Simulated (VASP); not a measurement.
AlGaAs2, 4 atoms in the cell. Symmetry: R3m, No. 160, trigonal system. Conventional cell: a = 4.040 Å, b = 4.040 Å, c = 19.790 Å, α = 90.00°, β = 90.00°, γ = 120.00°. Al (site symmetry 3m) has 4 As at 2.47 Å within 3.3 Å. Within 3.3 Å of Ga (site symmetry 3m) lie 4 As at 2.47 Å. Within 3.3 Å of As (site symmetry 3m) lie 3 Al at 2.47 Å and 1 Ga at 2.47 Å. As (site symmetry 3m) has 3 Ga at 2.47 Å and 1 Al at 2.47 Å within 3.3 Å. 

| Quantity | Value |
| --- | --- |
| Program | VASP 6.6.1 |
| Task | single point |
| Functional | PBEsol |
| Potentials or basis | VASP PAW PBE potentials, release 64 (Al, Ga_d, As) |
| Cutoff | 500 eV |
| k mesh | 6 × 6 × 6 |
| Occupations | gaussian, width 0.1 eV |
| Spin | no spin polarisation |
| Dipole correction | no |
| Further INCAR settings | ALGO = Normal; EDIFF = 1e-06; NBANDS = 21 |

Potentials or basis: VASP PAW PBE potentials, release 64 (Al, Ga_d, As).

Run with:

```bash
$ cat potpaw_PBE.64/Al/POTCAR potpaw_PBE.64/Ga_d/POTCAR potpaw_PBE.64/As/POTCAR > POTCAR
$ mpirun -np 1 vasp_std > vasp.out
```

Hardware: 1 thread of Intel Xeon 8481C, with other jobs on the host.

Q: Estimate the wall time of this run.

A: It took 59 s on 1 thread of Intel Xeon 8481C, on a shared host, peak memory 0.24 GiB. Counts: scf iterations 13, k points 32.
